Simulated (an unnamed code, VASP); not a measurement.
**One calculation of K4Br3, two programs**

File INCAR:

```
PREC = Accurate ; ENCUT = 600
EDIFF = 1E-6 ; ISMEAR = 0
SIGMA = 0.1 ; LREAL = F
LASPH = T ; NELM = 80
ALGO = Normal ; ISIF = 3
LWAVE = F ; LCHARG = F
GGA = PE ; IBRION = 2
NSW = 90 ; EDIFFG = -0.04
```

The input KPOINTS:

```
Automatic mesh
0
Gamma
  4 4 2
```

File POSCAR:

```
K4Br3
1.0
    4.2527070600     -4.7399930700      0.0000000000
    4.2527070600      4.7399930700      0.0000000000
    0.0000000000      0.0000000000      7.5218727100
K Br
4 3
Direct
    0.6746192300      0.6746192300      0.7584429900
    0.3253807700      0.3253807700      0.7584429900
    0.6746192300      0.6746192300      0.2415570100
    0.3253807700      0.3253807700      0.2415570100
    0.0000000000      0.5000000000      0.5000000000
    0.5000000000      0.0000000000      0.5000000000
    0.5000000000      0.5000000000      0.0000000000
```

Input for the unnamed code:

```yaml
crystal:
  lattice:
    - [4.25270706, -4.73999307, 0.0]
    - [4.25270706, 4.73999307, 0.0]
    - [0.0, 0.0, 7.52187271]
  atoms:
    - { symbol: K, position: [0.67461923, 0.67461923, 0.75844299] }
    - { symbol: K, position: [0.32538077, 0.32538077, 0.75844299] }
    - { symbol: K, position: [0.67461923, 0.67461923, 0.24155701] }
    - { symbol: K, position: [0.32538077, 0.32538077, 0.24155701] }
    - { symbol: Br, position: [0.0, 0.5, 0.5] }
    - { symbol: Br, position: [0.5, 0.0, 0.5] }
    - { symbol: Br, position: [0.5, 0.5, 0.0] }
basis:
  ecutwfc: 420
kpoints:
  mp_grid: { grid: [4, 4, 2] }
hamiltonian:
  xc: pbe
scf:
  occupations: { method: gaussian, width: 0.1 }
  lower_state_search: "off"
output:
  forces: true
  stress: true
  eigenvalues: true
relax:
  adjacent_minimum: "off"
  f_tol: 0.04
  max_steps: 70
  cell: { stress_tol: 0.4 }
```

Alike in both runs: task relaxation of cell and atoms; functional PBE; k mesh 4 × 4 × 2; occupations gaussian, width 0.1 eV; no spin polarisation.

```csv
,VASP,unnamed code
version,VASP 6.6.1,unnamed code
potentials or method,"VASP PAW PBE potentials, release 64 (K_sv, Br), cutoff 600 eV","scalar-relativistic, plane waves, PAW"
valence electrons in the cell,57,57
```

```csv
,VASP,unnamed code,unnamed code less VASP
"gap on the k mesh at the Fermi level, each at its own relaxed structure (eV)",none,none,-
relaxed volume (Å³/atom),57.69,56.37,-1.322
relaxed length of the cell vector where the two differ most in proportion (Å),8.932,8.764,-0.1675
```

A gap of «none» marks a metal or a gap that the smearing closes.

The k mesh is coarse, so the values compare programs but aren't converged. Noted on VASP's run: the volume moved by over 15 %.

Cost of the runs:

|  | unnamed code | VASP |
| --- | --- | --- |
| wall time | 49 s | not given |
| run on | 1 thread | 1 core |
| processor | Intel Xeon Platinum 8488C (Sapphire Rapids) | Intel Xeon Platinum 8559C (Emerald Rapids) |
| launch command | `dft run input.yaml --threads 1 --pin off --max-ram 2560MiB --backend cpu --events-out ev --progress --plain --runs-dir out` | `mpirun -np 1 vasp_std > vasp.out` |

Each time is that of a single run on a shared host, so it is rough. The unnamed code's time covers its whole relaxation, of 7 steps. The unnamed code was a development build. These times show the scale of the cost.
